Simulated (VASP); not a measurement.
# Ca2Ag2O (Fd-3m) in VASP: single point with PBE

Aim: the single point of Ca2Ag2O with PBE.

All numbers are computed with VASP 6.6.1; they aren't measurements. Logs are shortened: lines on timing, memory, paths and dates and some standing lists are left out, and cuts for length are marked.

### Step 1. The cell of the first run

Symmetry: Fd-3m, No. 227, cubic system. Conventional cell: a = 10.101 Å, b = 10.101 Å, c = 10.101 Å, α = 90.00°, β = 90.00°, γ = 90.00°. Within 4.7 Å of Ca (site symmetry -3m) lie 6 Ca at 3.57 Å and 6 Ag at 3.57 Å and 6 O at 4.19 Å. Ag (site symmetry -3m) has 2 O at 2.19 Å within 2.9 Å. Within 2.9 Å of O (site symmetry -43m) lie 4 Ag at 2.19 Å.

The cell was generated, and may not be a known phase.

### Step 2. Single point, PBE, collinear spin

Input file INCAR:

```
ALGO     = Normal         # electronic algorithm
EDIFF    = 1E-6           # SCF threshold, eV
ENCUT    = 520            # plane-wave cutoff, eV
GGA      = PE             # functional
ISIF     = 2              # what is computed and relaxed
ISMEAR   = 0              # smearing method
ISPIN    = 2              # spin polarisation
LASPH    = T              # aspherical terms in the spheres
LCHARG   = F              # write CHGCAR
LMAXMIX  = 4              # l up to which the mixer works
LORBIT   = 11             # projections on sites
LREAL    = F              # projectors in reciprocal space
LWAVE    = F              # write WAVECAR
MAGMOM   = 0 0 0 0 1 1 1 1 0 0 # initial moments
NBANDS   = 63             # bands
NELM     = 150            # most SCF steps
PREC     = Accurate       # precision mode
SIGMA    = 0.1            # smearing width, eV
```

Input file KPOINTS:

```
k-points
0
Gamma
  4 4 4
```

Input file POSCAR:

```
Ca2Ag2O
1.0
    0.0000000000      5.0503408274      5.0503408274
    5.0503408274      0.0000000000      5.0503408274
    5.0503408274      5.0503408274      0.0000000000
Ca Ag O
4 4 2
Direct
    0.1250000000      0.1250000000      0.1250000000
    0.1250000000      0.1250000000      0.6250000000
    0.1250000000      0.6250000000      0.1250000000
    0.6250000000      0.1250000000      0.1250000000
    0.6250000000      0.6250000000      0.6250000000
    0.6250000000      0.6250000000      0.1250000000
    0.6250000000      0.1250000000      0.6250000000
    0.1250000000      0.6250000000      0.6250000000
    0.7500000000      0.7500000000      0.7500000000
    0.5000000000      0.5000000000      0.5000000000
```

Potentials or basis: VASP PAW PBE potentials, release 64 (Ca_sv, Ag, O).

The run is started by

```console
> cat potpaw_PBE.64/Ca_sv/POTCAR potpaw_PBE.64/Ag/POTCAR potpaw_PBE.64/O/POTCAR > POTCAR
> mpirun -np 1 vasp_std > vasp.out
```

OUTCAR:

```text
EDIFF = 1E-6
   ENCUT = 520
   GGA = PE
   ISIF = 2
   ISMEAR = 0
   ISPIN = 2
   LASPH = T
   LORBIT = 11
   LREAL = F
   NELM = 150
   PREC = Accurate

 ion  position               nearest neighbor table
   1  0.125  0.125  0.125-
   2  0.125  0.125  0.625-
   3  0.125  0.625  0.125-
   4  0.625  0.125  0.125-
   5  0.625  0.625  0.625-   9 2.19  10 2.19   8 3.57   6 3.57   7 3.57   6 3.57   7 3.57   8 3.57

   6  0.625  0.625  0.125-   9 2.19  10 2.19   5 3.57   5 3.57   7 3.57   8 3.57   7 3.57   8 3.57

   7  0.625  0.125  0.625-   9 2.19  10 2.19   5 3.57   6 3.57   5 3.57   6 3.57   8 3.57   8 3.57

   8  0.125  0.625  0.625-   9 2.19  10 2.19   5 3.57   6 3.57   7 3.57   5 3.57   6 3.57   7 3.57

   9  0.750  0.750  0.750-   5 2.19   6 2.19   7 2.19   8 2.19
  10  0.500  0.500  0.500-   5 2.19   6 2.19   7 2.19   8 2.19

  LATTYP: Found a face centered cubic cell.
 ALAT       =    10.1006816548

  Lattice vectors:

 A1 = (   0.0000000000,   5.0503408274,   5.0503408274)
 A2 = (   5.0503408274,   0.0000000000,   5.0503408274)
 A3 = (   5.0503408274,   5.0503408274,   0.0000000000)

Analysis of symmetry for initial positions (statically):
=====================================================================
 Subroutine PRICEL returns:
 Original cell was already a primitive cell.

 Routine SETGRP: Setting up the symmetry group for a
 face centered cubic supercell.

 Subroutine GETGRP returns: Found 48 space group operations
 (whereof 24 operations were pure point group operations)
 out of a pool of 48 trial point group operations.

The static configuration has the point symmetry T_d .
 The point group associated with its full space group is O_h .

Analysis of symmetry for dynamics (positions and initial velocities):
=====================================================================
 Subroutine PRICEL returns:
 Original cell was already a primitive cell.

 Routine SETGRP: Setting up the symmetry group for a
 face centered cubic supercell.

 Subroutine GETGRP returns: Found 48 space group operations
 (whereof 24 operations were pure point group operations)
 out of a pool of 48 trial point group operations.

The dynamic configuration has the point symmetry T_d .
 The point group associated with its full space group is O_h .

Analysis of structural, dynamic, and magnetic symmetry:
=====================================================================
 Subroutine PRICEL returns:
 Original cell was already a primitive cell.

[... 157 lines left out ...]

 val. band max:        3.7685466494   @ k =   0.5000   0.2500   0.0000
 cond. band min:       3.8556440025   @ k =   0.5000   0.0000   0.0000
 fundamental gap:      0.0870973531
 Fermi energy:         3.8114464184

 spin component 1

 k-point     1 :       0.0000    0.0000    0.0000
  band No.  band energies     occupation
      1     -38.3849      1.00000
      2     -38.3553      1.00000
      3     -38.3553      1.00000
      4     -38.3553      1.00000
      5     -19.5294      1.00000
      6     -19.4433      1.00000
[... 493 lines left out ...]
     59       5.6013      0.00000
     60       5.6013      0.00000
 Fermi energy:         3.8114464184

 spin component 2

 k-point     1 :       0.0000    0.0000    0.0000
  band No.  band energies     occupation
      1     -38.3849      1.00000
      2     -38.3553      1.00000
      3     -38.3553      1.00000
      4     -38.3553      1.00000
      5     -19.5294      1.00000
      6     -19.4432      1.00000
[... 493 lines left out ...]
     59       5.6014      0.00000
     60       5.6014      0.00000
 [bands above 60 left out]

------------------------ aborting loop because EDIFF is reached ----------------------------------------

  FORCE on cell =-STRESS in cart. coord.  units (eV):
  Direction    XX          YY          ZZ          XY          YZ          ZX
  --------------------------------------------------------------------------------------
  -------------------------------------------------------------------------------------
  Total        0.2383251      0.2383251      0.2383251     -0.0000000      0.0000000      0.0000000
  in kB        1.4821371      1.4821371      1.4821371     -0.0000000      0.0000000      0.0000000
  external PRESSURE =       1.4821371 kB  Pullay stress =       0.0000000 kB

 VOLUME and BASIS-vectors are now :
 -----------------------------------------------------------------------------
  energy-cutoff  :      520.00
  volume of cell :      257.63
      direct lattice vectors                 reciprocal lattice vectors
     0.000000000  5.050340827  5.050340827    -0.099003219  0.099003219  0.099003219
     5.050340827  0.000000000  5.050340827     0.099003219 -0.099003219  0.099003219
     5.050340827  5.050340827  0.000000000     0.099003219  0.099003219 -0.099003219

 POSITION                                       TOTAL-FORCE (eV/Angst)
 -----------------------------------------------------------------------------------
      1.26259      1.26259      1.26259        -0.000000     -0.000000     -0.000000
      3.78776      3.78776      1.26259        -0.000000     -0.000000     -0.000000
      3.78776      1.26259      3.78776        -0.000000     -0.000000     -0.000000
      1.26259      3.78776      3.78776        -0.000000     -0.000000     -0.000000
      6.31293      6.31293      6.31293        -0.000000     -0.000000     -0.000000
      3.78776      3.78776      6.31293        -0.000000     -0.000000     -0.000000
      3.78776      6.31293      3.78776        -0.000000     -0.000000     -0.000000
      6.31293      3.78776      3.78776        -0.000000     -0.000000     -0.000000
      7.57551      7.57551      7.57551        -0.000000     -0.000000     -0.000000
      5.05034      5.05034      5.05034         0.000000      0.000000      0.000000
 -----------------------------------------------------------------------------------
    total drift:                                0.000000      0.000000      0.000000

  FREE ENERGIE OF THE ION-ELECTRON SYSTEM (eV)
  ---------------------------------------------------
  free  energy   TOTEN  =       -28.8684792752 eV

  energy  without entropy=      -28.8264664815  energy(sigma->0) =      -28.84747288

 total charge

# of ion       s       p       d       tot
------------------------------------------
    1        2.097   5.829   0.177   8.102
    2        2.097   5.829   0.177   8.102
    3        2.097   5.829   0.177   8.102
    4        2.097   5.829   0.177   8.102
    5        0.412   0.205   9.147   9.764
    6        0.412   0.205   9.147   9.764
    7        0.412   0.205   9.147   9.764
    8        0.412   0.205   9.147   9.764
    9        1.603   3.244   0.000   4.847
   10        1.603   3.244   0.000   4.847
--------------------------------------------------
tot         13.240  30.621  37.297  81.158

 magnetization (x)

# of ion       s       p       d       tot
------------------------------------------
    1        0.000   0.000   0.000   0.000
    2        0.000   0.000   0.000   0.000
    3        0.000   0.000   0.000   0.000
    4        0.000   0.000   0.000   0.000
    5       -0.000   0.000   0.000   0.000
    6       -0.000   0.000   0.000   0.000
    7       -0.000   0.000   0.000   0.000
    8       -0.000   0.000   0.000   0.000
    9        0.000   0.000   0.000   0.000
   10        0.000   0.000   0.000   0.000
--------------------------------------------------
tot          0.000   0.000   0.000   0.000
```

OSZICAR:

```text
N       E                     dE             d eps       ncg     rms          rms(c)
DAV:   1     0.845470890872E+03    0.84547E+03   -0.46755E+04  2016   0.145E+03
DAV:   2     0.396712631632E+02   -0.80580E+03   -0.77540E+03  2100   0.394E+02
DAV:   3    -0.282078701688E+02   -0.67879E+02   -0.65524E+02  3104   0.925E+01
DAV:   4    -0.328825027218E+02   -0.46746E+01   -0.46143E+01  3072   0.205E+01
DAV:   5    -0.331151126961E+02   -0.23261E+00   -0.23234E+00  2978   0.406E+00    0.187E+01
DAV:   6    -0.299069831964E+02    0.32081E+01   -0.36448E+01  2571   0.251E+01    0.129E+01
DAV:   7    -0.289202873711E+02    0.98670E+00   -0.48826E+00  2664   0.101E+01    0.831E+00
DAV:   8    -0.288901363912E+02    0.30151E-01   -0.92738E-01  2355   0.336E+00    0.382E+00
DAV:   9    -0.288709845771E+02    0.19152E-01   -0.14506E-01  2720   0.176E+00    0.733E-01
DAV:  10    -0.288679284221E+02    0.30562E-02   -0.20003E-02  2741   0.565E-01    0.347E-01
DAV:  11    -0.288684026394E+02   -0.47422E-03   -0.58022E-03  2640   0.236E-01    0.168E-01
DAV:  12    -0.288684129284E+02   -0.10289E-04   -0.87293E-04  2505   0.111E-01    0.750E-02
DAV:  13    -0.288684702738E+02   -0.57345E-04   -0.13872E-04  2456   0.461E-02    0.227E-02
DAV:  14    -0.288684762934E+02   -0.60197E-05   -0.21209E-05  2432   0.146E-02    0.830E-03
DAV:  15    -0.288684786596E+02   -0.23662E-05   -0.22664E-06  1816   0.603E-03    0.352E-03
DAV:  16    -0.288684792752E+02   -0.61557E-06   -0.58809E-07  1424   0.307E-03
   1 F= -.28868479E+02 E0= -.28847473E+02  d E =-.420128E-01  mag=     0.0005
```

Wall time 8.7 min (1 thread of Intel Xeon 8481C, shared host); peak memory 0.61 GiB.

What came out:

```yaml
Free_energy: -28.8685 eV
Pressure: 0.1 GPa
Band_gap_on_the_k_mesh: zero (filled and empty bands overlap)
Net_moment: 0.00 μB per cell
Valence_electrons_inside_the_program's_atomic_spheres: Ca 8.10; Ag 9.76; O 4.85
```

Levels at points of the mesh, in eV from the Fermi level:
Spin up:
```csv
k point,band 45,band 46,band 47,band 48,band 49,band 50,band 51,band 52
"(0.00, 0.00, 0.00)",-2.31,-0.78,0.23,0.23,0.23,0.52,0.60,0.60
"(0.50, 0.00, 0.00)",-1.69,-1.15,-0.41,-0.41,0.04,0.07,0.62,0.98
"(0.50, 0.50, 0.00)",-1.54,-1.54,-0.31,-0.31,0.33,0.33,0.59,0.59
```
Spin down:
| k point | band 45 | band 46 | band 47 | band 48 | band 49 | band 50 | band 51 | band 52 |
| --- | --- | --- | --- | --- | --- | --- | --- | --- |
| (0.00, 0.00, 0.00) | -2.31 | -0.78 | 0.23 | 0.23 | 0.23 | 0.52 | 0.60 | 0.60 |
| (0.50, 0.00, 0.00) | -1.69 | -1.15 | -0.41 | -0.41 | 0.04 | 0.07 | 0.62 | 0.98 |
| (0.50, 0.50, 0.00) | -1.54 | -1.54 | -0.31 | -0.31 | 0.33 | 0.33 | 0.59 | 0.59 |

The gap in the log of VASP goes by the Fermi energy; the results here count the filled bands.